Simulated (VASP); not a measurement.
Input of a VASP 6.6.1 run:

INCAR

```
ALGO = Normal ; DIPOL = 0.5 0.5 0.500
EDIFF = 1E-6 ; ENCUT = 520
GGA = PE ; GGA_COMPAT = False
IDIPOL = 3 ; ISIF = 2
ISMEAR = 0 ; LASPH = True
LCHARG = False ; LDIPOL = True
LREAL = False ; LWAVE = False
NBANDS = 16 ; NELM = 120
NELMDL = -8 ; PREC = Accurate
SIGMA = 0.02
```

The input KPOINTS:

```
k-points
0
Gamma
  9 9 1
```

Contents of POSCAR:

```
ZnO
1.0
    3.2830000000      0.0000000000      0.0000000000
   -1.6415000000      2.8431614006      0.0000000000
    0.0000000000      0.0000000000     28.0000000000
Zn O
1 1
Direct
    0.3333333333      0.6666666667      0.5076607143
    0.6666666667      0.3333333333      0.4923392857
```

Potentials or basis: VASP PAW PBE potentials, release 64 (Zn, O).

The run is started by

```console
$ cat potpaw_PBE.64/Zn/POTCAR potpaw_PBE.64/O/POTCAR > POTCAR
$ mpirun -np 1 vasp_std > vasp.out
```

(1) What does it give for the largest force?

(2) Predict the band gap on the k mesh.

## Answers

(1) 1.411 eV/Å.

(2) 1.44 eV.

Run time: the PBE single point behind this (2 atoms in its input) needed 1.7 min on one MPI rank of Intel Xeon 8481C. The host was shared, so the time is rough.
